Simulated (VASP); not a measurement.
# YCuCl4 (I-4) in VASP: further runs

Aim: see how the results for YCuCl4 move with the level of theory and the settings. Levels: PBEsol, r2SCAN+rVV10. Tasks: single point.

Program: VASP 6.6.1. These are calculated values, not measurements. Logs are shortened: lines on timing, memory, paths and dates and some standing lists are left out, and cuts for length are marked.

## Step 1: The cell of the first run

It takes space group I-4 (No. 82, tetragonal). Conventional cell: a = 6.152 Å, b = 6.152 Å, c = 6.924 Å, α = 90.00°, β = 90.00°, γ = 90.00°. Within 3.6 Å of Y (site symmetry -4) lie 8 Cl at 2.60 to 3.14 Å and 4 Cu at 3.53 Å. Cu (site symmetry -4) has 4 Cl at 2.30 Å within 3.0 Å. Within 3.0 Å of Cl (site symmetry 1) lie 1 Cu at 2.30 Å and 1 Y at 2.60 Å.

## Step 2: Single point, PBEsol

Contents of INCAR:

```
SYSTEM = YCuCl4
ALGO = Normal
EDIFF = 1E-6
ENCUT = 600
GGA = PS
GGA_COMPAT = .False.
ISIF = 2
ISMEAR = -1
LASPH = .True.
LCHARG = .True.
LELF = .True.
LREAL = .False.
LVHAR = .True.
LWAVE = .False.
NBANDS = 34
NELM = 120
PREC = Accurate
SIGMA = 0.03
```

Contents of KPOINTS:

```
k-points
0
Gamma
  6 6 6
  0 0 0
```

Contents of POSCAR:

```
YCuCl4
1.0
   -3.0761036214      3.0761036214      3.4621645373
    3.0761036214     -3.0761036214      3.4621645373
    3.0761036214      3.0761036214     -3.4621645373
Y Cu Cl
1 1 4
Direct
    0.0000000000      0.0000000000      0.0000000000
    0.2500000000      0.7500000000      0.5000000000
    0.1327048542      0.5814021738      0.0023493745
   -0.1303554797      0.8672951458      0.4486973196
    0.5790527993      1.1303554797      0.9976506255
    0.4185978262      0.4209472007      0.5513026804
```

Potentials or basis: VASP PAW PBE potentials, release 64 (Y_sv, Cu, Cl).

Started as:

```
$ cat potpaw_PBE.64/Y_sv/POTCAR potpaw_PBE.64/Cu/POTCAR potpaw_PBE.64/Cl/POTCAR > POTCAR
$ mpirun -np 1 vasp_std > vasp.out
```

OUTCAR:

```text
SYSTEM = YCuCl4
   EDIFF = 1E-6
   ENCUT = 600
   GGA = PS
   ISIF = 2
   ISMEAR = -1
   LASPH = .True.
   LREAL = .False.
   NELM = 120
   PREC = Accurate

 ion  position               nearest neighbor table
   1  0.000  0.000  0.000-   6 2.60   3 2.60   5 2.60   4 2.60   5 3.14   3 3.14   4 3.14   6 3.14
                             2 3.53   2 3.53   2 3.53   2 3.53
   2  0.250  0.750  0.500-   3 2.30   4 2.30   5 2.30   6 2.30   1 3.53   1 3.53   1 3.53   1 3.53

   3  0.133  0.581  0.002-   2 2.30   1 2.60   1 3.14
   4  0.870  0.867  0.449-   2 2.30   1 2.60   1 3.14
   5  0.579  0.130  0.998-   2 2.30   1 2.60   1 3.14
   6  0.419  0.421  0.551-   2 2.30   1 2.60   1 3.14

  LATTYP: Found a body centered tetragonal cell.
 ALAT       =     6.1522072428
 C/A-ratio  =     1.1255032221

  Lattice vectors:

 A1 = (  -3.0761036214,   3.0761036214,   3.4621645373)
 A2 = (   3.0761036214,  -3.0761036214,   3.4621645373)
 A3 = (   3.0761036214,   3.0761036214,  -3.4621645373)

Analysis of symmetry for initial positions (statically):
=====================================================================
 Subroutine PRICEL returns:
 Original cell was already a primitive cell.

 Routine SETGRP: Setting up the symmetry group for a
 body centered tetragonal supercell.

 Subroutine GETGRP returns: Found  4 space group operations
 (whereof  4 operations were pure point group operations)
 out of a pool of 16 trial point group operations.

The static configuration has the point symmetry S_4 .

Analysis of symmetry for dynamics (positions and initial velocities):
=====================================================================
 Subroutine PRICEL returns:
 Original cell was already a primitive cell.

 Routine SETGRP: Setting up the symmetry group for a
 body centered tetragonal supercell.

 Subroutine GETGRP returns: Found  4 space group operations
 (whereof  4 operations were pure point group operations)
 out of a pool of 16 trial point group operations.

The dynamic configuration has the point symmetry S_4 .

 Subroutine INISYM returns: Found  4 space group operations
 (whereof  4 operations are pure point group operations),
 and found     1 'primitive' translations

----------------------------------------------------------------------------------------

                                     Primitive cell

  volume of cell :     131.0417

  direct lattice vectors                    reciprocal lattice vectors
    -3.076103621  3.076103621  3.462164537     0.000000000  0.162543289  0.144418324
     3.076103621 -3.076103621  3.462164537     0.162543289  0.000000000  0.144418324
     3.076103621  3.076103621 -3.462164537     0.162543289  0.162543289  0.000000000

  length of vectors
     5.559803078  5.559803078  5.559803078     0.217432686  0.217432686  0.229870924

  position of ions in fractional coordinates (direct lattice)
     0.000000000  0.000000000  0.000000000
     0.250000000  0.750000000  0.500000000
     0.132704854  0.581402174  0.002349374
     0.869644520  0.867295146  0.448697320
     0.579052799  0.130355480  0.997650626
     0.418597826  0.420947201  0.551302680

  ion indices of the primitive-cell ions
   primitive index   ion index
                 1           1
                 2           2
                 3           3
                 4           4
                 5           5
                 6           6

----------------------------------------------------------------------------------------

 KPOINTS: k-points

Automatic generation of k-mesh.
 Grid dimensions read from file:
 generate k-points for:    6    6    6

 Generating k-lattice:

  Cartesian coordinates                     Fractional coordinates (reciprocal lattice)
     0.000000000  0.027090548  0.024069721     0.166666667  0.000000000 -0.000000000
     0.027090548  0.000000000  0.024069721     0.000000000  0.166666667 -0.000000000
     0.027090548  0.027090548  0.000000000     0.000000000  0.000000000  0.166666667

  Length of vectors
     0.036238781  0.036238781  0.038311821

  Shift w.r.t. Gamma in fractional coordinates (k-lattice)
     0.000000000  0.000000000  0.000000000

 Subroutine IBZKPT returns following result:
 ===========================================

 Found     36 irreducible k-points:

 Following reciprocal coordinates:
            Coordinates               Weight
  0.000000  0.000000  0.000000      1.000000
  0.166667  0.000000  0.000000      8.000000
  0.333333  0.000000  0.000000      8.000000
  0.500000  0.000000  0.000000      4.000000
  0.166667  0.166667  0.000000      8.000000
  0.333333  0.166667 -0.000000      8.000000
[... 16 lines left out ...]
 -0.333333  0.333333 -0.166667      4.000000
 -0.166667  0.333333  0.166667      8.000000
 [... further k-points ...]
   k-points           NKPTS =     36   k-points in BZ     NKDIM =     36   number of bands    NBANDS=     34
   number of dos      NEDOS =    301   number of ions     NIONS =      6
   total plane-waves  NPLWV = 110592
   dimension x,y,z NGX =    48 NGY =   48 NGZ =   48
   dimension x,y,z NGXF=    96 NGYF=   96 NGZF=   96
   ions per type =               1   1   4
   NGX,Y,Z   is equivalent  to a cutoff of  14.35, 14.35, 14.35 a.u.
   NGXF,Y,Z  is equivalent  to a cutoff of  28.71, 28.71, 28.71 a.u.
 SYSTEM =  YCuCl4
   PREC   = accura    normal or accurate (medium, high low for compatibility)
   ISTART =      0    job   : 0-new  1-cont  2-samecut
   ICHARG =      2    charge: 1-file 2-atom 10-const
   ISPIN  =      1    spin polarized calculation?
   LNONCOLLINEAR =      F non collinear calculations
   LSORBIT =      F    spin-orbit coupling
   LASPH  =      T    aspherical Exc in radial PAW
   ENCUT  =  600.0 eV  44.10 Ry    6.64 a.u.  11.10 11.10 11.10*2*pi/ulx,y,z
   NELM   =    120;   NELMIN=  2; NELMDL= -5     # of ELM steps
   EDIFF  = 0.1E-05   stopping-criterion for ELM
   LREAL  =      F    real-space projection
   EDIFFG = 0.1E-04   stopping-criterion for IOM
   NSW    =      0    number of steps for IOM
   IBRION =     -1    ionic relax: 0-MD 1-quasi-New 2-CG
   NFREE  =      0    steps in history (QN), initial steepest desc. (CG)
   ISIF   =      2    stress and relaxation
   ISYM   =      2    0-nonsym 1-usesym 2-fastsym
   POTIM  = 0.5000    time-step for ionic-motion
   TEBEG  =    0.0;   TEEND  =   0.0 temperature during run
   PSTRESS=    0.0 pullay stress
   NELECT =      50.0000    total number of electrons
   NUPDOWN=      -1.0000    fix difference up-down
   EMIN   =  10.00;   EMAX   =-10.00  energy-range for DOS
   EFERMI =   0.00;   METHOD = LEGACY
   ISMEAR =    -1;   SIGMA  =   0.03  broadening in eV -4-tet -1-fermi 0-gaus
   EFERMI_NEDOS =   21; number of points for ismear=-14 and -15
   IALGO  =     38    algorithm
   IMIX   =      4    mixing-type and parameters
     AMIX     =   0.40;   BMIX     =  1.00
     AMIX_MAG =   1.60;   BMIX_MAG =  1.00
  volume/ion in A,a.u.               =      21.84       147.39
  Fermi-wavevector in a.u.,A,eV,Ry     =   1.187394  2.243850 19.182925  1.409905
  Thomas-Fermi vector in A             =   2.323547
   LORBIT       =      0    0 simple, 1 ext, 2 COOP (PROOUT), +10 PAW based schemes
   GGA     = PS    functional components
   LHFCALC =     F    Hartree Fock is set to
   AEXX    =    0.0000 exact exchange contribution
   IVDW    =     0    specifies the selected vdW correction
   LEPSILON=     F    determine dielectric tensor
   LRPA    =     F    only Hartree local field effects (RPA)
 non-spin polarized calculation
  energy-cutoff  :      600.00
  volume of cell :      131.04
 maximum number of plane-waves:      4397
 NGX is ok and might be reduce to    48
   NGX = 23   NGY = 23   NGZ = 23

 number of electron      49.9999992 magnetization

 Free energy of the ion-electron system (eV)
  ---------------------------------------------------
  ext. energy  EPLUGINS =         0.00000000
  ---------------------------------------------------
  free energy    TOTEN  =       -28.33040364 eV

  energy without entropy =      -28.33040364  energy(sigma->0) =      -28.33040364

 E-fermi :   4.2838     XC(G=0):  -9.6014

 val. band max:        3.6510077929   @ k =   0.5000   0.5000   0.5000
 cond. band min:       5.6333510845   @ k =  -0.1667  -0.1667   0.1667
 fundamental gap:      1.9823432916
 Fermi energy:         4.2837717895

 k-point     1 :       0.0000    0.0000    0.0000
  band No.  band energies     occupation
      1     -39.8698      2.00000
      2     -19.9071      2.00000
      3     -19.8993      2.00000
      4     -19.8993      2.00000
      5     -12.7396      2.00000
      6     -11.7513      2.00000
[... 26 lines left out ...]
     33       9.7424      0.00000
     34      11.0813      0.00000

 k-point     2 :       0.1667    0.0000    0.0000
  band No.  band energies     occupation
      1     -39.8697      2.00000
      2     -19.9117      2.00000
      3     -19.9020      2.00000
      4     -19.9006      2.00000
      5     -12.6552      2.00000
      6     -11.8041      2.00000
[... 26 lines left out ...]
     33       9.8804      0.00000
     34      10.9843      0.00000

 k-point     3 :       0.3333    0.0000    0.0000
  band No.  band energies     occupation
      1     -39.8696      2.00000
      2     -19.9232      2.00000
      3     -19.9071      2.00000
      4     -19.9013      2.00000
      5     -12.4359      2.00000
      6     -11.9166      2.00000
[... 26 lines left out ...]
     33       9.7302      0.00000
     34      10.9605      0.00000

 k-point     4 :       0.5000    0.0000    0.0000
  band No.  band energies     occupation
      1     -39.8696      2.00000
      2     -19.9292      2.00000
      3     -19.9096      2.00000
      4     -19.9014      2.00000
      5     -12.2175      2.00000
      6     -12.0847      2.00000
[... 26 lines left out ...]
     33      10.1408      0.00000
     34      10.8289      0.00000

 k-point     5 :       0.1667    0.1667    0.0000
  band No.  band energies     occupation
      1     -39.8697      2.00000
      2     -19.9192      2.00000
      3     -19.9048      2.00000
      4     -19.9031      2.00000
      5     -12.5153      2.00000
      6     -11.8564      2.00000
[... 621 lines left out ...]
 k-point    22 :      -0.3333    0.3333    0.1667
  band No.  band energies     occupation
      1     -39.8696      2.00000
      2     -19.9207      2.00000
      3     -19.9155      2.00000
      4     -19.9041      2.00000
      5     -12.3184      2.00000
      6     -11.9666      2.00000
[... 26 lines left out ...]
     33       9.9257      0.00000
     34      10.5501      0.00000

 k-point    23 :      -0.3333    0.3333   -0.1667
  band No.  band energies     occupation
      1     -39.8696      2.00000
      2     -19.9213      2.00000
      3     -19.9148      2.00000
      4     -19.9043      2.00000
      5     -12.3300      2.00000
      6     -11.9132      2.00000
[... 26 lines left out ...]
     33       9.8371      0.00000
     34      10.7036      0.00000

 k-point    24 :      -0.1667    0.3333    0.1667
  band No.  band energies     occupation
      1     -39.8696      2.00000
      2     -19.9237      2.00000
      3     -19.9103      2.00000
      4     -19.9061      2.00000
      5     -12.3291      2.00000
      6     -11.9565      2.00000
[... 26 lines left out ...]
     33       9.7954      0.00000
     34      10.7292      0.00000

 [... further k-points ...]

------------------------ aborting loop because EDIFF is reached ----------------------------------------

  FORCE on cell =-STRESS in cart. coord.  units (eV):
  Direction    XX          YY          ZZ          XY          YZ          ZX
  --------------------------------------------------------------------------------------
  -------------------------------------------------------------------------------------
  Total        0.0434473      0.0434473     -0.0081534      0.0000000      0.0000000      0.0000000
  in kB        0.5312067      0.5312067     -0.0996870      0.0000003      0.0000000      0.0000000
  external PRESSURE =       0.3209088 kB  Pullay stress =       0.0000000 kB

 VOLUME and BASIS-vectors are now :
 -----------------------------------------------------------------------------
  energy-cutoff  :      600.00
  volume of cell :      131.04
      direct lattice vectors                 reciprocal lattice vectors
    -3.076103621  3.076103621  3.462164537     0.000000000  0.162543289  0.144418324
     3.076103621 -3.076103621  3.462164537     0.162543289  0.000000000  0.144418324
     3.076103621  3.076103621 -3.462164537     0.162543289  0.162543289  0.000000000

 POSITION                                       TOTAL-FORCE (eV/Angst)
 -----------------------------------------------------------------------------------
      0.00000      0.00000      0.00000         0.000000     -0.000000      0.000000
      3.07610     -0.00000      1.73108         0.000000     -0.000000      0.000000
      1.38747     -1.37301      2.46422        -0.012532     -0.010170      0.005708
      1.37301      1.38747      4.46011         0.010170     -0.012532     -0.005708
      1.68864      4.44912     -0.99794         0.012532      0.010170      0.005708
      1.70309      1.68864      0.99794        -0.010170      0.012532     -0.005708
 -----------------------------------------------------------------------------------
    total drift:                                0.000001      0.000001      0.000000

  FREE ENERGIE OF THE ION-ELECTRON SYSTEM (eV)
  ---------------------------------------------------
  free  energy   TOTEN  =       -28.3304036434 eV

  energy  without entropy=      -28.3304036434  energy(sigma->0) =      -28.33040364
```

Run time: 4.5 min. Hardware: 1 thread of Oxide Virtual Turin-like, shared host; peak memory 0.43 GiB.

Results:

| Quantity | Value |
| --- | --- |
| Free energy | -28.3304 eV |
| Pressure | 0.0 GPa |
| Largest force | 0.017 eV/Å |
| Band gap on the k mesh | 1.98 eV (least direct gap 2.18 eV) |

Forces on the atoms (eV/Å):
```
Y    0.000  0.000  0.000
Cu   0.000  0.000  0.000
Cl  -0.013 -0.010  0.006
Cl   0.010 -0.013 -0.006
Cl   0.013  0.010  0.006
Cl  -0.010  0.013 -0.006
```

Caveat: the PAW data sets were made with another functional, which shifts forces and pressure a little. A k mesh can miss the band edges.

[end of part 1 of 2]
